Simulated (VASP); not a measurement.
# Zn8S7 (a cell with a defect) in VASP: further runs

Zn8S7 (a cell with a defect) is run at these levels: PBE; tasks: relaxation of the atoms.

Program: VASP 6.6.1. These are calculated values, not measurements. Logs are shortened: lines on timing, memory, paths and dates and some standing lists are left out, and cuts for length are marked.

**1. The cell of the first run**

The cell holds a defect, 15 atoms: a = 6.305 Å, b = 7.688 Å, c = 7.688 Å, α = 120.00°, β = 90.00°, γ = 90.00°.

**2. Relaxation of the atoms, PBE (atoms taken out)**

INCAR

```
  PREC = Accurate
  ENCUT = 520
  EDIFF = 1E-6
  ISMEAR = 0
  SIGMA = 0.01
  LREAL = Auto
  LASPH = True
  NELM = 100
  ALGO = Normal
  ISIF = 2
  LWAVE = False
  LCHARG = False
  GGA = PE
  IBRION = 2
  NSW = 65
  EDIFFG = -0.025
  NELECT = 136.0
  KPAR = 4
```

KPOINTS

```
Automatic mesh
0
Gamma
  4 3 3
  0.5 0 0
```

POSCAR

```
Zn8S7
1.0
    0.0000000000      0.0000000000     -6.3046430652
   -3.8440669361     -6.6581192410      0.0000000000
   -3.8440669360      6.6581192410      0.0000000000
Zn S
8 7
Direct
    1.0897532354      0.3333333333      0.1666666667
    0.9936127631      0.3396747918      0.6698373959
    0.9936127631      0.8301626041      0.1603252082
    0.9936127631      0.8301626041      0.6698373959
    0.4896064496      0.1552840923      0.8105681846
    0.4896064496      0.1552840923      0.3447159077
    0.4887220579      0.6666666667      0.8333333333
    0.4896064496      0.6894318154      0.3447159077
    0.6224095188      0.3373800561      0.6686900280
    0.6224095188      0.8313099720      0.1626199439
    0.6224095188      0.8313099720      0.6686900280
    0.1197769592      0.1633806850      0.8267613699
    0.1197769592      0.1633806850      0.3366193150
    0.1200409605      0.6666666667      0.8333333333
    0.1197769592      0.6732386301      0.3366193150
```

Potentials or basis: VASP PAW PBE potentials, release 64 (Zn, S).

Command:

```console
$ cat potpaw_PBE.64/Zn/POTCAR potpaw_PBE.64/S/POTCAR > POTCAR
$ mpirun -np 4 vasp_std > vasp.out
```

OUTCAR:

```text
PREC = Accurate
   ENCUT = 520
   EDIFF = 1E-6
   ISMEAR = 0
   LREAL = Auto
   LASPH = True
   NELM = 100
   ISIF = 2
   GGA = PE
   IBRION = 2
   NSW = 65
   EDIFFG = -0.025
   NELECT = 136.0

 ion  position               nearest neighbor table
   1  0.090  0.333  0.167-  13 2.27  12 2.27  15 2.27
   2  0.994  0.340  0.670-  14 2.32   9 2.34  12 2.36  13 2.36
   3  0.994  0.830  0.160-  14 2.32  10 2.34  15 2.36  13 2.36
   4  0.994  0.830  0.670-  14 2.32  11 2.34  15 2.36  12 2.36
   5  0.490  0.155  0.811-  11 2.32   9 2.32  12 2.33
   6  0.490  0.155  0.345-   9 2.32  10 2.32  13 2.33
   7  0.489  0.667  0.833-  14 2.32  10 2.35   9 2.35  11 2.35
   8  0.490  0.689  0.345-  11 2.32  10 2.32  15 2.33
   9  0.622  0.337  0.669-   6 2.32   5 2.32   2 2.34   7 2.35
  10  0.622  0.831  0.163-   6 2.32   8 2.32   3 2.34   7 2.35
  11  0.622  0.831  0.669-   8 2.32   5 2.32   4 2.34   7 2.35
  12  0.120  0.163  0.827-   1 2.27   5 2.33   2 2.36   4 2.36
  13  0.120  0.163  0.337-   1 2.27   6 2.33   2 2.36   3 2.36
  14  0.120  0.667  0.833-   4 2.32   3 2.32   2 2.32   7 2.32
  15  0.120  0.673  0.337-   1 2.27   8 2.33   3 2.36   4 2.36

  LATTYP: Found a hexagonal cell.
 ALAT       =     7.6881338722
 C/A-ratio  =     0.8200485540

  Lattice vectors:

 A1 = (  -3.8440669361,  -6.6581192410,   0.0000000000)
 A2 = (  -3.8440669360,   6.6581192410,   0.0000000000)
 A3 = (   0.0000000000,   0.0000000000,  -6.3046430652)

Analysis of symmetry for initial positions (statically):
=====================================================================
 Subroutine PRICEL returns:
 Original cell was already a primitive cell.

 Routine SETGRP: Setting up the symmetry group for a
 hexagonal supercell.

 Subroutine GETGRP returns: Found  6 space group operations
 (whereof  2 operations were pure point group operations)
 out of a pool of 24 trial point group operations.

The static configuration has the point symmetry C_1h.
 The point group associated with its full space group is C_3v.

Analysis of symmetry for dynamics (positions and initial velocities):
=====================================================================
 Subroutine PRICEL returns:
 Original cell was already a primitive cell.

 Routine SETGRP: Setting up the symmetry group for a
 hexagonal supercell.

 Subroutine GETGRP returns: Found  6 space group operations
 (whereof  2 operations were pure point group operations)
 out of a pool of 24 trial point group operations.

The dynamic configuration has the point symmetry C_1h.
 The point group associated with its full space group is C_3v.

 Subroutine INISYM returns: Found  6 space group operations
 (whereof  2 operations are pure point group operations),
 and found     1 'primitive' translations

----------------------------------------------------------------------------------------

                                     Primitive cell

  volume of cell :     322.7253

  direct lattice vectors                    reciprocal lattice vectors
     0.000000000  0.000000000 -6.304643065     0.000000000  0.000000000 -0.158613262
    -3.844066936 -6.658119241  0.000000000    -0.130070576 -0.075096282  0.000000000
    -3.844066936  6.658119241  0.000000000    -0.130070576  0.075096282  0.000000000

  length of vectors
     6.304643065  7.688133872  7.688133872     0.158613262  0.150192564  0.150192564

  position of ions in fractional coordinates (direct lattice)
     0.089753235  0.333333333  0.166666667
     0.993612763  0.339674792  0.669837396
     0.993612763  0.830162604  0.160325208
     0.993612763  0.830162604  0.669837396
     0.489606450  0.155284092  0.810568185
     0.489606450  0.155284092  0.344715908
     0.488722058  0.666666667  0.833333333
     0.489606450  0.689431815  0.344715908
     0.622409519  0.337380056  0.668690028
     0.622409519  0.831309972  0.162619944
     0.622409519  0.831309972  0.668690028
     0.119776959  0.163380685  0.826761370
     0.119776959  0.163380685  0.336619315
     0.120040960  0.666666667  0.833333333
     0.119776959  0.673238630  0.336619315

  ion indices of the primitive-cell ions
   primitive index   ion index
                 1           1
                 2           2
[... 32 lines left out ...]
  Shift w.r.t. Gamma in fractional coordinates (k-lattice)
     0.500000000  0.000000000  0.000000000

 Subroutine IBZKPT returns following result:
 ===========================================

 Found      8 irreducible k-points:

 Following reciprocal coordinates:
            Coordinates               Weight
  0.125000  0.000000  0.000000      2.000000
  0.375000  0.000000  0.000000      2.000000
  0.125000  0.333333  0.000000      6.000000
  0.125000 -0.000000  0.333333      6.000000
  0.375000  0.333333  0.000000      6.000000
  0.375000 -0.000000  0.333333      6.000000
  0.125000  0.333333  0.333333      4.000000
  0.375000  0.333333  0.333333      4.000000
   k-points           NKPTS =      8   k-points in BZ     NKDIM =      8   number of bands    NBANDS=     81
   number of dos      NEDOS =    301   number of ions     NIONS =     15
   total plane-waves  NPLWV = 172800
   dimension x,y,z NGX =    48 NGY =   60 NGZ =   60
   dimension x,y,z NGXF=    96 NGYF=  120 NGZF=  120
   ions per type =               8   7
   NGX,Y,Z   is equivalent  to a cutoff of  12.66, 12.97, 12.97 a.u.
   NGXF,Y,Z  is equivalent  to a cutoff of  25.31, 25.95, 25.95 a.u.
 SYSTEM =  unknown system
   PREC   = accura    normal or accurate (medium, high low for compatibility)
   ISTART =      0    job   : 0-new  1-cont  2-samecut
   ICHARG =      2    charge: 1-file 2-atom 10-const
   ISPIN  =      1    spin polarized calculation?
   LNONCOLLINEAR =      F non collinear calculations
   LSORBIT =      F    spin-orbit coupling
   LASPH  =      T    aspherical Exc in radial PAW
   ENCUT  =  520.0 eV  38.22 Ry    6.18 a.u.  11.72 14.29 14.29*2*pi/ulx,y,z
   NELM   =    100;   NELMIN=  2; NELMDL= -5     # of ELM steps
   EDIFF  = 0.1E-05   stopping-criterion for ELM
   LREAL  =      T    real-space projection
   EDIFFG = -.3E-01   stopping-criterion for IOM
   NSW    =     65    number of steps for IOM
   IBRION =      2    ionic relax: 0-MD 1-quasi-New 2-CG
   NFREE  =      1    steps in history (QN), initial steepest desc. (CG)
   ISIF   =      2    stress and relaxation
   ISYM   =      2    0-nonsym 1-usesym 2-fastsym
   POTIM  = 0.5000    time-step for ionic-motion
   TEBEG  =    0.0;   TEEND  =   0.0 temperature during run
   PSTRESS=    0.0 pullay stress
   NELECT =     136.0000    total number of electrons
   NUPDOWN=      -1.0000    fix difference up-down
   EMIN   =  10.00;   EMAX   =-10.00  energy-range for DOS
   EFERMI =   0.00;   METHOD = LEGACY
   ISMEAR =     0;   SIGMA  =   0.01  broadening in eV -4-tet -1-fermi 0-gaus
   EFERMI_NEDOS =   21; number of points for ismear=-14 and -15
   IALGO  =     38    algorithm
   IMIX   =      4    mixing-type and parameters
     AMIX     =   0.40;   BMIX     =  1.00
     AMIX_MAG =   1.60;   BMIX_MAG =  1.00
  volume/ion in A,a.u.               =      21.52       145.19
  Fermi-wavevector in a.u.,A,eV,Ry     =   1.227374  2.319400 20.496443  1.506446
  Thomas-Fermi vector in A             =   2.362339
   LORBIT       =      0    0 simple, 1 ext, 2 COOP (PROOUT), +10 PAW based schemes
   GGA     = PE    functional components
   LHFCALC =     F    Hartree Fock is set to
   AEXX    =    0.0000 exact exchange contribution
   IVDW    =     0    specifies the selected vdW correction
   LEPSILON=     F    determine dielectric tensor
   LRPA    =     F    only Hartree local field effects (RPA)
 conjugate gradient relaxation of ions
 non-spin polarized calculation
 Gauss-broadening in eV      SIGMA  =   0.01
  energy-cutoff  :      520.00
  volume of cell :      322.73
 maximum number of plane-waves:      8735
 NGX is ok and might be reduce to    48

--------------------------------------- Ionic step        1  -------------------------------------------

 number of electron     135.9999985 magnetization

 Free energy of the ion-electron system (eV)
  ---------------------------------------------------
  ext. energy  EPLUGINS =         0.00000000
  ---------------------------------------------------
  free energy    TOTEN  =       -52.11346765 eV

  energy without entropy =      -52.11346765  energy(sigma->0) =      -52.11346765

------------------------ aborting loop because EDIFF is reached ----------------------------------------

  FORCE on cell =-STRESS in cart. coord.  units (eV):
  Direction    XX          YY          ZZ          XY          YZ          ZX
  --------------------------------------------------------------------------------------
  -------------------------------------------------------------------------------------
  Total      -11.4226340    -11.4226340    -12.5226964     -0.0000000      0.0000000      0.0000000
  in kB      -56.7079351    -56.7079351    -62.1692206     -0.0000000      0.0000000      0.0000000
  external PRESSURE =     -58.5283636 kB  Pullay stress =       0.0000000 kB
[... 128 lines left out ...]
  FREE ENERGIE OF THE ION-ELECTRON SYSTEM (eV)
  ---------------------------------------------------
  free  energy   TOTEN  =       -52.5323831893 eV

  energy  without entropy=      -52.5323831893  energy(sigma->0) =      -52.53238319

[... ionic steps 4 to 8 ...]

--------------------------------------- Ionic step        9  -------------------------------------------

 number of electron     135.9999995 magnetization

------------------------ aborting loop because EDIFF is reached ----------------------------------------
[... 93 lines left out ...]
--------------------------------------- Ionic step       11  -------------------------------------------

 number of electron     135.9999996 magnetization

 Free energy of the ion-electron system (eV)
  ---------------------------------------------------
  ext. energy  EPLUGINS =         0.00000000
  ---------------------------------------------------
  free energy    TOTEN  =       -52.64425492 eV

  energy without entropy =      -52.64425492  energy(sigma->0) =      -52.64425492

 E-fermi :   1.2759     XC(G=0):  -8.9059

 val. band max:        1.1719271212   @ k =   0.1250   0.0000   0.0000
 cond. band min:       3.0419167283   @ k =   0.3750   0.0000   0.0000
 fundamental gap:      1.8699896071
 Fermi energy:         1.2759079056

 k-point     1 :       0.1250    0.0000    0.0000
  band No.  band energies     occupation
      1     -11.6774      2.00000
      2     -10.9902      2.00000
      3     -10.9451      2.00000
      4     -10.9451      2.00000
      5     -10.6560      2.00000
      6     -10.6560      2.00000
[... 653 lines left out ...]
     79       7.1584      0.00000
     80       7.2750      0.00000
 [bands above 80 left out]

------------------------ aborting loop because EDIFF is reached ----------------------------------------

  FORCE on cell =-STRESS in cart. coord.  units (eV):
  Direction    XX          YY          ZZ          XY          YZ          ZX
  --------------------------------------------------------------------------------------
  -------------------------------------------------------------------------------------
  Total       -8.9941907     -8.9941907     -9.0154228     -0.0000000     -0.0000000      0.0000000
  in kB      -44.6518714    -44.6518714    -44.7572787     -0.0000000     -0.0000000      0.0000000
  external PRESSURE =     -44.6870072 kB  Pullay stress =       0.0000000 kB
[... 30 lines left out ...]
  FREE ENERGIE OF THE ION-ELECTRON SYSTEM (eV)
  ---------------------------------------------------
  free  energy   TOTEN  =       -52.6442549237 eV

  energy  without entropy=      -52.6442549237  energy(sigma->0) =      -52.64425492

 reached required accuracy - stopping structural energy minimisation
```

Run time: 8.9 min. Hardware: 4 MPI ranks of Intel Xeon 6975P-C (Granite Rapids), shared host; peak memory 0.52 GiB.

Results:

- Free energy: -52.6443 eV
- Energy gained by relaxing: 35.4 meV/atom
- Ionic steps: 11
- Largest force after relaxing: 0.025 eV/Å

Forces in eV/Å, atoms in the order of the input:
```
Zn   0.000  0.000 -0.021
Zn   0.006  0.004  0.008
Zn  -0.006  0.004  0.008
Zn   0.000 -0.007  0.008
Zn   0.018 -0.010 -0.011
Zn   0.000  0.020 -0.011
Zn   0.000  0.000 -0.002
Zn  -0.018 -0.010 -0.011
S   -0.010 -0.006  0.003
S    0.010 -0.006  0.003
S    0.000  0.011  0.003
S    0.021 -0.012  0.004
S    0.000  0.025  0.004
S    0.000  0.000  0.009
S   -0.021 -0.012  0.004
```

Step by step:
```tsv
step	energy change (eV)	largest force (eV/Å)	pressure (GPa)
1	0.0000	1.1729	-5.85
2	-0.2005	0.9259	-5.46
3	-0.4189	0.6965	-4.47
4	-0.5172	0.2100	-4.45
5	-0.5224	0.1625	-4.43
6	-0.5273	0.1204	-4.47
7	-0.5274	0.1116	-4.51
8	-0.5293	0.0712	-4.50
9	-0.5297	0.0485	-4.50
10	-0.5306	0.0276	-4.48
11	-0.5308	0.0250	-4.47
```

Final structure:
```
Zn S
1.0
     0.00000    0.00000   -6.30464
    -3.84407   -6.65812    0.00000
    -3.84407    6.65812    0.00000
Zn S
8 7
Cartesian
  -1.9220 -1.1097 -0.6218
  -3.8857 2.1953 -6.2995
  -3.8024 -4.4628 -6.2995
  -5.7661 -1.0616 -6.2995
  -3.4823 4.2299 -3.0110
  -1.9220 1.5274 -3.0110
  -5.7661 1.1097 -3.0374
  -4.2058 -2.4282 -3.0110
  -3.8890 2.1935 -3.9571
  -3.7992 -4.4647 -3.9571
  -5.7661 -1.0578 -3.9571
  -3.8148 4.4218 -0.7615
  -1.9220 1.1435 -0.7615
  -5.7661 1.1097 -0.7483
  -3.8734 -2.2363 -0.7615
```

Levels at points of the mesh, in eV from the Fermi level:
```csv
k point,band 64,band 65,band 66,band 67,band 68,band 69,band 70,band 71,band 72,band 73
"(0.12, 0.00, 0.00)",-0.93,-0.72,-0.61,-0.10,-0.10,1.83,2.30,3.21,3.80,3.98
```

Caveat: the cell carries a net charge on a neutralising background, which shifts energy and pressure; the cell differs from its parent crystal (atoms taken out); the cell is charged against a uniform background, so pressure and absolute levels hang on convention.

**3. Relaxation of the atoms, PBE, collinear spin (atoms taken out)**

INCAR

```
SYSTEM = Zn8S7
ALGO = Normal
EDIFF = 1E-6
EDIFFG = -0.025
ENCUT = 520
GGA = PE
IBRION = 2
ISIF = 2
ISMEAR = 0
ISPIN = 2
KPAR = 4
LASPH = .TRUE.
LCHARG = .FALSE.
LORBIT = 11
LREAL = Auto
LWAVE = .FALSE.
MAGMOM = 0.25 0 0 0 0.25 0.25 0 0.25 0 0 0 0 0 0 0
NELECT = 137.0
NELM = 150
NSW = 65
PREC = Accurate
SIGMA = 0.01
```

KPOINTS is that of step 2.

POSCAR

```
Zn8S7
1.0
    0.0000000000      0.0000000000     -6.3046430652
   -3.8440669361     -6.6581192410      0.0000000000
   -3.8440669360      6.6581192410      0.0000000000
Zn S
8 7
Direct
    0.9116283971      0.3333333333      0.1666666667
    1.0127824673      0.3295717953      0.6647858976
    1.0127824673      0.8352141024      0.1704282047
    1.0127824673      0.8352141024      0.6647858976
    0.5058047986      0.1735402295      0.8470804590
    0.5058047986      0.1735402295      0.3264597705
    0.5061835053      0.6666666667      0.8333333333
    0.5058047986      0.6529195410      0.3264597705
    0.6317123934      0.3321891048      0.6660945524
    0.6317123934      0.8339054476      0.1678108952
    0.6317123934      0.8339054476      0.6660945524
    0.1246366128      0.1739400129      0.8478800258
    0.1246366128      0.1739400129      0.3260599871
    0.1321126074      0.6666666667      0.8333333333
    0.1246366128      0.6521199742      0.3260599871
```

Potentials or basis: VASP PAW PBE potentials, release 64 (Zn, S).

Command:

```console
$ cat potpaw_PBE.64/Zn/POTCAR potpaw_PBE.64/S/POTCAR > POTCAR
$ mpirun -np 4 vasp_std > vasp.out
```

It took 36 min on 4 MPI ranks of Intel Xeon 6975P-C (Granite Rapids), shared host; peak memory 0.77 GiB.

Results (log left out):

```yaml
Free_energy: -49.4867 eV
Energy_gained_by_relaxing: 63.1 meV/atom
Ionic_steps: 21
Largest_force_after_relaxing: 0.020 eV/Å
Net_moment: 0.56 μB per cell
Site_moments: Zn +0.01, +0.00, +0.04 (each value once); S +0.01, +0.00 (each value once) μB
Valence_electrons_inside_the_program's_atomic_spheres: Zn 10.76, 10.70, 10.77 (each value once); S 3.72, 3.73, 3.74 (each value once)
```

Forces in eV/Å, atoms in the order of the input:
```
Zn   0.000  0.000 -0.011
Zn   0.014  0.008 -0.009
Zn  -0.014  0.008 -0.009
Zn   0.000 -0.016 -0.009
Zn   0.009 -0.005  0.017
Zn   0.000  0.010  0.017
Zn   0.000  0.000  0.011
Zn  -0.009 -0.005  0.017
S    0.011  0.006 -0.002
S   -0.011  0.006 -0.002
S    0.000 -0.012 -0.002
S   -0.001  0.000 -0.001
S    0.000 -0.001 -0.001
S    0.000  0.000 -0.014
S    0.001  0.000 -0.001
```

Step by step:
```csv
step,energy change (eV),largest force (eV/Å),pressure (GPa)
1,0.0000,1.3644,-6.39
2,-0.2048,1.1694,-6.01
3,-0.5566,0.6934,-4.78
4,-0.5730,0.9718,-4.39
5,-0.7395,0.4494,-3.83
6,-0.7861,0.2629,-3.24
7,-0.8125,0.2317,-3.18
8,-0.8217,0.2630,-3.09
9,-0.8422,0.2473,-3.03
10,-0.8624,0.2312,-2.96
11,-0.8792,0.2205,-2.91
12,-0.9108,0.1893,-2.87
13,-0.8595,0.3486,-2.88
14,-0.9142,0.1719,-2.84
15,-0.9240,0.1222,-2.81
16,-0.9263,0.2198,-2.79
17,-0.9348,0.1016,-2.71
18,-0.9388,0.1071,-2.62
19,-0.9441,0.0435,-2.56
20,-0.9444,0.0562,-2.55
21,-0.9458,0.0197,-2.50
```

Final structure:
```
Zn S
1.0
     0.00000    0.00000   -6.30464
    -3.84407   -6.65812    0.00000
    -3.84407    6.65812    0.00000
Zn S
8 7
Direct
  0.08915 0.33333 0.16667
  0.99356 0.34001 0.67000
  0.99356 0.83000 0.15999
  0.99356 0.83000 0.67000
  0.48994 0.15575 0.81149
  0.48994 0.15575 0.34425
  0.48883 0.66667 0.83333
  0.48994 0.68851 0.34425
  0.62233 0.33755 0.66877
  0.62233 0.83123 0.16245
  0.62233 0.83123 0.66877
  0.11974 0.16335 0.82669
  0.11974 0.16335 0.33665
  0.12006 0.66667 0.83333
  0.11974 0.67331 0.33665
```

Levels at points of the mesh, in eV from the Fermi level:
Spin up:
```csv
k point,band 66,band 67,band 68,band 69,band 70,band 71,band 72,band 73
"(0.12, 0.00, 0.00)",-2.49,-1.94,-1.94,-1.00,0.87,1.52,1.98,1.99
```
Spin down:
| k point | band 66 | band 67 | band 68 | band 69 | band 70 | band 71 |
| --- | --- | --- | --- | --- | --- | --- |
| (0.12, 0.00, 0.00) | -2.44 | -1.93 | -1.93 | -0.68 | 0.92 | 1.55 |

Caveat: the cell carries a net charge on a neutralising background, which shifts energy and pressure; the cell differs from its parent crystal (atoms taken out); the cell is charged against a uniform background, so pressure and absolute levels hang on convention.
